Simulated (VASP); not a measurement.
Write the native input for VASP 6.6.1 that does the following.

| Item | Value |
| --- | --- |
| Task | single point |
| Functional | PBE |
| Potentials or basis | VASP PAW PBE potentials, release 64 (Mg, Cd, Se) |
| Cutoff | 600 eV |
| k mesh | 3 × 3 × 1 |
| Occupations | gaussian, width 0.15 eV |
| Spin | no spin polarisation |
| Dipole correction | no |
| Further INCAR settings | ALGO = Normal; EDIFF = 1e-06; NBANDS = 31 |

The structure of Mg3CdSe4 lies in POSCAR:

```
Mg3CdSe4
1.0
    3.9792269911      0.0000000000      0.0000000000
    0.0000000000      3.9792269911      0.0000000000
    0.0000000000      0.0000000000     11.0186452703
Mg Cd Se
3 1 4
Direct
    0.5000000000      0.5000000000      0.7477229705
    0.0000000000      0.0000000000      0.5000000000
    0.5000000000      0.5000000000      0.2522770295
    0.0000000000      0.0000000000      0.0000000000
    0.0000000000      0.0000000000      0.2552691288
    0.5000000000      0.5000000000      0.0000000000
    0.0000000000      0.0000000000      0.7447308712
    0.5000000000      0.5000000000      0.5000000000
```

The cell was generated, and may not be a known phase.

One way to write it, as run:

INCAR

```
ALGO = Normal ; EDIFF = 1E-6
ENCUT = 600 ; GGA = PE
GGA_COMPAT = False ; ISIF = 2
ISMEAR = 0 ; LASPH = True
LCHARG = True ; LELF = True
LREAL = False ; LVHAR = True
LWAVE = False ; NBANDS = 31
NELM = 120 ; PREC = Accurate
SIGMA = 0.15
```

KPOINTS

```
k-points
0
Gamma
  3 3 1
```

Potentials or basis: VASP PAW PBE potentials, release 64 (Mg, Cd, Se).

The run is started by

```sh
$ cat potpaw_PBE.64/Mg/POTCAR potpaw_PBE.64/Cd/POTCAR potpaw_PBE.64/Se/POTCAR > POTCAR
$ mpirun -np 1 vasp_std > vasp.out
```

Results of the run:

```yaml
Pressure: 0.1 GPa
Largest_force: 0.023 eV/Å
Band_gap_on_the_k_mesh: 0.78 eV (least direct gap 0.86 eV)
```

Caveat: the k points lie up to 0.57 Å⁻¹ apart; semilocal functionals underestimate gaps, and a narrow one can read as zero.

It took 51 s on 1 thread of Intel(R) Xeon(R) Processor (Emerald Rapids), with other jobs on the host, peak memory 0.3 GiB.
